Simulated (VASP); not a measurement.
Input of a VASP 6.6.1 run:

Contents of INCAR:

```
  PREC = Accurate
  ENCUT = 520
  EDIFF = 1E-6
  ISMEAR = 0
  SIGMA = 0.1
  LREAL = False
  LASPH = True
  NELM = 150
  ALGO = Normal
  ISIF = 2
  LWAVE = False
  LCHARG = False
  ISPIN = 2
  MAGMOM = 1 1 1 0 0
  LORBIT = 11
  LMAXMIX = 4
  GGA = PE
  NBANDS = 34
```

KPOINTS

```
regular mesh
0
Gamma
  6 6 4
```

File POSCAR:

```
Cu3O2
1.0
    3.6331705000      0.0000000000      0.0000000000
   -1.8165852500      3.1464179500      0.0000000000
    0.0000000000      0.0000000000      4.5063818600
Cu O
3 2
Direct
    0.6666666700      0.3333333300      0.2422697800
    0.6666666700      0.3333333300      0.7577302200
    0.0000000000      0.0000000000      0.5000000000
    0.0000000000      0.0000000000      0.0000000000
    0.3333333300      0.6666666700      0.5000000000
```

Potentials or basis: VASP PAW PBE potentials, release 64 (Cu, O).

Command:

```bash
$ cat potpaw_PBE.64/Cu/POTCAR potpaw_PBE.64/O/POTCAR > POTCAR
$ mpirun -np 1 vasp_std > vasp.out
```

**Question.** Estimate the largest force.

**Answer.** 0.464 eV/Å.

**Question.** What does it give for the pressure?

**Answer.** 10.7 GPa.

Forces in eV/Å, atoms in the order of the input:
```
Cu   0.000  0.000 -0.464
Cu   0.000  0.000  0.464
Cu   0.000  0.000  0.000
O    0.000  0.000  0.000
O    0.000  0.000  0.000
```

Caveat: the stress differs along the axes, from 5 to 23 GPa; a moment this small can come from the mesh or the smearing.

Timing: the PBE single point behind this (5 atoms in its input) took 94 s (wall time) on one MPI rank of Intel Xeon 6975P-C (Granite Rapids). The host was shared, so the time is rough.
